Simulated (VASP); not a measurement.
# Al32Ga (a cell with a defect) in VASP: relaxation of the atoms with LDA

Aim: the relaxation of the atoms of Al32Ga (a cell with a defect) with LDA.

Everything below comes from runs of VASP 6.6.1. Logs are shortened: lines on timing, memory, paths and dates and some standing lists are left out, and cuts for length are marked.

**1. The cell of the first run**

The cell holds a defect, 33 atoms: a = 8.100 Å, b = 8.100 Å, c = 8.100 Å, α = 90.00°, β = 90.00°, γ = 90.00°.

**2. Relaxation of the atoms, LDA**

INCAR

```
PREC = Accurate
ENCUT = 520
EDIFF = 1E-6
ISMEAR = -1
SIGMA = 0.05
LREAL = Auto
LASPH = True
NELM = 60
ALGO = Normal
ISIF = 2
LWAVE = False
LCHARG = False
IBRION = 2
NSW = 80
EDIFFG = -0.03
KPAR = 4
```

KPOINTS

```
Automatic mesh
0
Gamma
  3 3 3
```

POSCAR

```
Al32Ga
1.0
    8.1000000000      0.0000000000      0.0000000000
    0.0000000000      8.1000000000      0.0000000000
    0.0000000000      0.0000000000      8.1000000000
Al Ga
32 1
Direct
    0.5000000000      0.0000000000      0.0000000000
    0.7500000000      0.2500000000      0.0000000000
    0.7500000000      0.0000000000      0.2500000000
    0.0000000000      0.0000000000      0.0000000000
    0.2500000000      0.2500000000      0.0000000000
    0.5000000000      0.5000000000      0.0000000000
    0.7500000000      0.7500000000      0.0000000000
    0.2500000000      0.0000000000      0.2500000000
    0.5000000000      0.2500000000      0.2500000000
    0.7500000000      0.5000000000      0.2500000000
    0.5000000000      0.0000000000      0.5000000000
    0.7500000000      0.2500000000      0.5000000000
    0.7500000000      0.0000000000      0.7500000000
    0.0000000000      0.5000000000      0.0000000000
    0.2500000000      0.7500000000      0.0000000000
    0.0000000000      0.2500000000      0.2500000000
    0.2500000000      0.5000000000      0.2500000000
    0.5000000000      0.7500000000      0.2500000000
    0.0000000000      0.0000000000      0.5000000000
    0.2500000000      0.2500000000      0.5000000000
    0.5000000000      0.5000000000      0.5000000000
    0.7500000000      0.7500000000      0.5000000000
    0.2500000000      0.0000000000      0.7500000000
    0.5000000000      0.2500000000      0.7500000000
    0.7500000000      0.5000000000      0.7500000000
    0.0000000000      0.7500000000      0.2500000000
    0.0000000000      0.5000000000      0.5000000000
    0.2500000000      0.7500000000      0.5000000000
    0.0000000000      0.2500000000      0.7500000000
    0.2500000000      0.5000000000      0.7500000000
    0.5000000000      0.7500000000      0.7500000000
    0.0000000000      0.7500000000      0.7500000000
    0.1258913900      0.3702865200      0.8757028800
```

Potentials or basis: VASP PAW LDA potentials, release 64 (Al, Ga_d).

Run with:

```
$ cat potpaw_LDA.64/Al/POTCAR potpaw_LDA.64/Ga_d/POTCAR > POTCAR
$ mpirun -np 4 vasp_std > vasp.out
```

OUTCAR:

```text
PREC = Accurate
   ENCUT = 520
   EDIFF = 1E-6
   ISMEAR = -1
   LREAL = Auto
   LASPH = True
   NELM = 60
   ISIF = 2
   IBRION = 2
   NSW = 80
   EDIFFG = -0.03

 ion  position               nearest neighbor table
   1  0.500  0.000  0.000-   2 2.86   3 2.86   5 2.86   7 2.86   8 2.86   9 2.86  13 2.86  15 2.86
                            18 2.86  23 2.86  24 2.86  31 2.86
   2  0.750  0.250  0.000-   1 2.86   3 2.86   4 2.86   6 2.86   9 2.86  10 2.86  13 2.86  14 2.86
                            16 2.86  24 2.86  25 2.86  29 2.86
   3  0.750  0.000  0.250-   1 2.86   2 2.86   4 2.86   7 2.86   9 2.86  11 2.86  12 2.86  16 2.86
                            18 2.86  19 2.86  22 2.86  26 2.86
   4  0.000  0.000  0.000-   2 2.86   3 2.86   5 2.86   7 2.86   8 2.86  13 2.86  15 2.86  16 2.86
                            23 2.86  26 2.86  29 2.86  32 2.86
   5  0.250  0.250  0.000-  33 1.72   4 2.86   6 2.86   8 2.86   9 2.86  14 2.86  16 2.86  17 2.86
                            23 2.86  24 2.86  29 2.86  30 2.86   1 2.86
   6  0.500  0.500  0.000-   2 2.86   5 2.86   7 2.86   9 2.86  10 2.86  15 2.86  17 2.86  18 2.86
                            24 2.86  25 2.86  30 2.86  31 2.86
   7  0.750  0.750  0.000-   1 2.86   3 2.86   4 2.86   6 2.86  10 2.86  13 2.86  14 2.86  18 2.86
                            25 2.86  26 2.86  31 2.86  32 2.86
   8  0.250  0.000  0.250-   1 2.86   4 2.86   5 2.86   9 2.86  11 2.86  15 2.86  16 2.86  18 2.86
                            19 2.86  20 2.86  26 2.86  28 2.86
   9  0.500  0.250  0.250-   1 2.86   2 2.86   3 2.86   5 2.86   6 2.86   8 2.86  10 2.86  11 2.86
[... 32 lines left out ...]
                            27 2.86  29 2.86  31 2.86  32 2.86
  26  0.000  0.750  0.250-   3 2.86   4 2.86   7 2.86   8 2.86  10 2.86  14 2.86  15 2.86  17 2.86
                            19 2.86  22 2.86  27 2.86  28 2.86
  27  0.000  0.500  0.500-  10 2.86  12 2.86  16 2.86  17 2.86  20 2.86  22 2.86  25 2.86  26 2.86
                            28 2.86  29 2.86  30 2.86  32 2.86
  28  0.250  0.750  0.500-   8 2.86  11 2.86  17 2.86  18 2.86  19 2.86  21 2.86  23 2.86  26 2.86
                            27 2.86  30 2.86  31 2.86  32 2.86
  29  0.000  0.250  0.750-  33 1.74   4 2.86   5 2.86  12 2.86  13 2.86  14 2.86  19 2.86  20 2.86
                            23 2.86  25 2.86  27 2.86  30 2.86   2 2.86
  30  0.250  0.500  0.750-  33 1.78   6 2.86  14 2.86  15 2.86  20 2.86  21 2.86  24 2.86  27 2.86
                            28 2.86  29 2.86  31 2.86  32 2.86   5 2.86
  31  0.500  0.750  0.750-   1 2.86   6 2.86   7 2.86  11 2.86  13 2.86  15 2.86  21 2.86  22 2.86
                            23 2.86  25 2.86  28 2.86  30 2.86
  32  0.000  0.750  0.750-   4 2.86   7 2.86  13 2.86  14 2.86  15 2.86  19 2.86  22 2.86  23 2.86
                            25 2.86  27 2.86  28 2.86  30 2.86
  33  0.126  0.370  0.876-   5 1.72  29 1.74  30 1.78  14 1.78

  LATTYP: Found a simple cubic cell.
 ALAT       =     8.1000000000

  Lattice vectors:

 A1 = (   8.1000000000,   0.0000000000,   0.0000000000)
 A2 = (   0.0000000000,   8.1000000000,   0.0000000000)
 A3 = (   0.0000000000,   0.0000000000,   8.1000000000)

Analysis of symmetry for initial positions (statically):
=====================================================================
 Subroutine PRICEL returns:
 Original cell was already a primitive cell.

 Routine SETGRP: Setting up the symmetry group for a
 simple cubic supercell.

 Subroutine GETGRP returns: Found  1 space group operations
 (whereof  1 operations were pure point group operations)
 out of a pool of 48 trial point group operations.

The static configuration has the point symmetry C_1 .

Analysis of symmetry for dynamics (positions and initial velocities):
=====================================================================
 Subroutine PRICEL returns:
 Original cell was already a primitive cell.

 Routine SETGRP: Setting up the symmetry group for a
 simple cubic supercell.

 Subroutine GETGRP returns: Found  1 space group operations
 (whereof  1 operations were pure point group operations)
 out of a pool of 48 trial point group operations.

The dynamic configuration has the point symmetry C_1 .

 Subroutine INISYM returns: Found  1 space group operations
 (whereof  1 operations are pure point group operations),
 and found     1 'primitive' translations

----------------------------------------------------------------------------------------

                                     Primitive cell

  volume of cell :     531.4410

  direct lattice vectors                    reciprocal lattice vectors
[... 113 lines left out ...]
 -0.333333  0.333333  0.000000      2.000000
 -0.333333  0.000000  0.333333      2.000000
  0.000000 -0.333333  0.333333      2.000000
  0.333333  0.333333  0.333333      2.000000
 -0.333333  0.333333  0.333333      2.000000
 -0.333333 -0.333333  0.333333      2.000000
  0.333333 -0.333333  0.333333      2.000000
   k-points           NKPTS =     14   k-points in BZ     NKDIM =     14   number of bands    NBANDS=     71
   number of dos      NEDOS =    301   number of ions     NIONS =     33
   total plane-waves  NPLWV = 216000
   dimension x,y,z NGX =    60 NGY =   60 NGZ =   60
   dimension x,y,z NGXF=   120 NGYF=  120 NGZF=  120
   ions per type =              32   1
   NGX,Y,Z   is equivalent  to a cutoff of  12.31, 12.31, 12.31 a.u.
   NGXF,Y,Z  is equivalent  to a cutoff of  24.63, 24.63, 24.63 a.u.
 SYSTEM =  unknown system
   PREC   = accura    normal or accurate (medium, high low for compatibility)
   ISTART =      0    job   : 0-new  1-cont  2-samecut
   ICHARG =      2    charge: 1-file 2-atom 10-const
   ISPIN  =      1    spin polarized calculation?
   LNONCOLLINEAR =      F non collinear calculations
   LSORBIT =      F    spin-orbit coupling
   LASPH  =      T    aspherical Exc in radial PAW
   ENCUT  =  520.0 eV  38.22 Ry    6.18 a.u.  15.06 15.06 15.06*2*pi/ulx,y,z
   NELM   =     60;   NELMIN=  2; NELMDL= -5     # of ELM steps
   EDIFF  = 0.1E-05   stopping-criterion for ELM
   LREAL  =      T    real-space projection
   EDIFFG = -.3E-01   stopping-criterion for IOM
   NSW    =     80    number of steps for IOM
   IBRION =      2    ionic relax: 0-MD 1-quasi-New 2-CG
   NFREE  =      1    steps in history (QN), initial steepest desc. (CG)
   ISIF   =      2    stress and relaxation
   ISYM   =      2    0-nonsym 1-usesym 2-fastsym
   POTIM  = 0.5000    time-step for ionic-motion
   TEBEG  =    0.0;   TEEND  =   0.0 temperature during run
   PSTRESS=    0.0 pullay stress
   NELECT =     109.0000    total number of electrons
   NUPDOWN=      -1.0000    fix difference up-down
   EMIN   =  10.00;   EMAX   =-10.00  energy-range for DOS
   EFERMI =   0.00;   METHOD = LEGACY
   ISMEAR =    -1;   SIGMA  =   0.05  broadening in eV -4-tet -1-fermi 0-gaus
   EFERMI_NEDOS =   21; number of points for ismear=-14 and -15
   IALGO  =     38    algorithm
   IMIX   =      4    mixing-type and parameters
     AMIX     =   0.40;   BMIX     =  1.00
     AMIX_MAG =   1.60;   BMIX_MAG =  1.00
  volume/ion in A,a.u.               =      16.10       108.68
  Fermi-wavevector in a.u.,A,eV,Ry     =   0.965455  1.824445 12.682033  0.932103
  Thomas-Fermi vector in A             =   2.095173
   LORBIT       =      0    0 simple, 1 ext, 2 COOP (PROOUT), +10 PAW based schemes
   GGA     = CA    functional components
   LHFCALC =     F    Hartree Fock is set to
   AEXX    =    0.0000 exact exchange contribution
   IVDW    =     0    specifies the selected vdW correction
   LEPSILON=     F    determine dielectric tensor
   LRPA    =     F    only Hartree local field effects (RPA)
 conjugate gradient relaxation of ions
 non-spin polarized calculation
  energy-cutoff  :      520.00
  volume of cell :      531.44
 maximum number of plane-waves:     14358
   NGX = 31   NGY = 31   NGZ = 31

--------------------------------------- Ionic step        1  -------------------------------------------

 number of electron     109.0000007 magnetization

 Free energy of the ion-electron system (eV)
  ---------------------------------------------------
  ext. energy  EPLUGINS =         0.00000000
  ---------------------------------------------------
  free energy    TOTEN  =      -120.92012791 eV

  energy without entropy =     -120.82227907  energy(sigma->0) =     -120.87120349

------------------------ aborting loop because EDIFF is reached ----------------------------------------

  FORCE on cell =-STRESS in cart. coord.  units (eV):
  Direction    XX          YY          ZZ          XY          YZ          ZX
  --------------------------------------------------------------------------------------
  -------------------------------------------------------------------------------------
  Total       29.9985527     29.7828898     30.0022994     -0.5454699     -0.6809504      3.5109223
  in kB       90.4390161     89.7888398     90.4503115     -1.6444712     -2.0529153     10.5846560
  external PRESSURE =      90.2260558 kB  Pullay stress =       0.0000000 kB
[... 182 lines left out ...]
  FREE ENERGIE OF THE ION-ELECTRON SYSTEM (eV)
  ---------------------------------------------------
  free  energy   TOTEN  =      -134.6375034026 eV

  energy  without entropy=     -134.5630955644  energy(sigma->0) =     -134.60029948

[... ionic steps 4 to 11 ...]

--------------------------------------- Ionic step       12  -------------------------------------------

 number of electron     109.0000009 magnetization

------------------------ aborting loop because EDIFF is reached ----------------------------------------
[... 129 lines left out ...]
--------------------------------------- Ionic step       14  -------------------------------------------

 number of electron     109.0000010 magnetization

 Free energy of the ion-electron system (eV)
  ---------------------------------------------------
  ext. energy  EPLUGINS =         0.00000000
  ---------------------------------------------------
  free energy    TOTEN  =      -135.54717016 eV

  energy without entropy =     -135.46222612  energy(sigma->0) =     -135.50469814

 E-fermi :   7.9795     XC(G=0): -10.4729

 val. band max:        7.9625594475   @ k =   0.0000   0.0000   0.3333
 cond. band min:       8.0123470432   @ k =   0.3333   0.0000   0.3333
 fundamental gap:      0.0497875957
 Fermi energy:         7.9794680469

 k-point     1 :       0.0000    0.0000    0.0000
  band No.  band energies     occupation
      1      -7.3385      2.00000
      2      -7.3381      2.00000
      3      -7.3371      2.00000
      4      -7.2685      2.00000
      5      -7.2683      2.00000
      6      -3.3370      2.00000
[... 955 lines left out ...]
     65       9.5558      0.00000
     66       9.6423      0.00000
 [bands above 66 left out]

------------------------ aborting loop because EDIFF is reached ----------------------------------------

  FORCE on cell =-STRESS in cart. coord.  units (eV):
  Direction    XX          YY          ZZ          XY          YZ          ZX
  --------------------------------------------------------------------------------------
  -------------------------------------------------------------------------------------
  Total        5.1572747      5.1464446      5.1580659     -0.0261906     -0.0450827      0.3184720
  in kB       15.5480450     15.5153946     15.5504303     -0.0789587     -0.1359144      0.9601228
  external PRESSURE =      15.5379566 kB  Pullay stress =       0.0000000 kB
[... 48 lines left out ...]
  FREE ENERGIE OF THE ION-ELECTRON SYSTEM (eV)
  ---------------------------------------------------
  free  energy   TOTEN  =      -135.5471701591 eV

  energy  without entropy=     -135.4622261165  energy(sigma->0) =     -135.50469814

 reached required accuracy - stopping structural energy minimisation
```

It took 17 min on 4 MPI ranks of Intel Xeon Platinum 8488C (Sapphire Rapids), shared host; peak memory 0.6 GiB.

What came out:

| Property | Result |
| --- | --- |
| Free energy | -135.5472 eV |
| Energy gained by relaxing | 443.2 meV/atom |
| Ionic steps | 14 |
| Pressure after relaxing | 1.6 GPa |
| Largest force after relaxing | 0.026 eV/Å |
| Band gap on the k mesh | zero (an odd number of electrons rules out a gap without spin polarisation) |

Forces in eV/Å, atoms in the order of the input:
```
Al   0.006 -0.005 -0.013
Al   0.010  0.003 -0.003
Al   0.008  0.009 -0.008
Al   0.002  0.009 -0.003
Al   0.008 -0.008  0.008
Al  -0.007 -0.001 -0.002
Al   0.002 -0.001 -0.009
Al  -0.013 -0.005  0.006
Al   0.004  0.013  0.004
Al   0.004 -0.012 -0.005
Al  -0.008  0.009  0.008
Al   0.001  0.010  0.001
Al   0.001  0.002  0.012
Al  -0.013  0.015  0.011
Al  -0.002 -0.006 -0.002
Al   0.002  0.003 -0.008
Al  -0.002 -0.001 -0.007
Al  -0.008 -0.007 -0.008
Al   0.012  0.002  0.000
Al  -0.003  0.003  0.010
Al  -0.005 -0.011  0.004
Al   0.008 -0.008  0.008
Al  -0.003  0.009  0.002
Al  -0.009  0.003  0.002
Al   0.007 -0.002  0.002
Al   0.011 -0.003 -0.005
Al   0.002 -0.002  0.008
Al  -0.010 -0.002  0.003
Al  -0.010 -0.008 -0.009
Al   0.012  0.017 -0.015
Al  -0.005 -0.004  0.011
Al   0.001 -0.006  0.001
Ga  -0.004 -0.013 -0.004
```

Stress tensor (GPa, compression positive):
```
 1.55 -0.01  0.10
-0.01  1.55 -0.01
 0.10 -0.01  1.56
```

The path:
```csv
step,energy change (eV),largest force (eV/Å),pressure (GPa)
1,0.0000,19.0619,9.02
2,-9.2785,8.1943,5.22
3,-13.7174,1.5699,2.05
4,-13.7417,1.3838,2.07
5,-14.3470,0.6732,1.67
6,-14.4129,1.5424,1.64
7,-14.5941,0.4002,1.59
8,-14.5950,0.3354,1.59
9,-14.6154,0.0732,1.57
10,-14.6162,0.1329,1.57
11,-14.6226,0.0516,1.56
12,-14.6259,0.0879,1.55
13,-14.6270,0.0484,1.55
14,-14.6270,0.0255,1.55
```

Final structure:
```
CELL_PARAMETERS angstrom
8.10000 0.00000 0.00000
0.00000 8.10000 0.00000
0.00000 0.00000 8.10000
ATOMIC_POSITIONS crystal
Al 0.51006 0.98977 0.00105
Al 0.75203 0.25055 0.99937
Al 0.75043 0.00013 0.24963
Al 0.00070 0.00222 0.99935
Al 0.29136 0.20974 0.04144
Al 0.49810 0.49946 0.99954
Al 0.74041 0.75947 0.00111
Al 0.25105 0.98975 0.26007
Al 0.51033 0.24910 0.26032
Al 0.74059 0.50133 0.25947
Al 0.49963 0.00014 0.50043
Al 0.73977 0.24912 0.48976
Al 0.74004 0.98979 0.74894
Al 0.96092 0.53995 0.03896
Al 0.24952 0.74821 0.99952
Al 0.00067 0.25055 0.24794
Al 0.24953 0.49946 0.24811
Al 0.49981 0.74955 0.24980
Al 0.99893 0.98981 0.49005
Al 0.24936 0.25056 0.50204
Al 0.50950 0.50132 0.49055
Al 0.75021 0.74960 0.50020
Al 0.24934 0.00223 0.75070
Al 0.49792 0.25056 0.75068
Al 0.75183 0.49951 0.75046
Al 0.99884 0.75946 0.25963
Al 0.00046 0.49951 0.50184
Al 0.25109 0.75952 0.49035
Al 0.95884 0.21011 0.70891
Al 0.28903 0.54008 0.71087
Al 0.50969 0.75951 0.74886
Al 0.00048 0.74824 0.75048
Ga 0.12543 0.37196 0.87526
```

The gap in the log of VASP goes by the Fermi energy; the results here count the filled bands.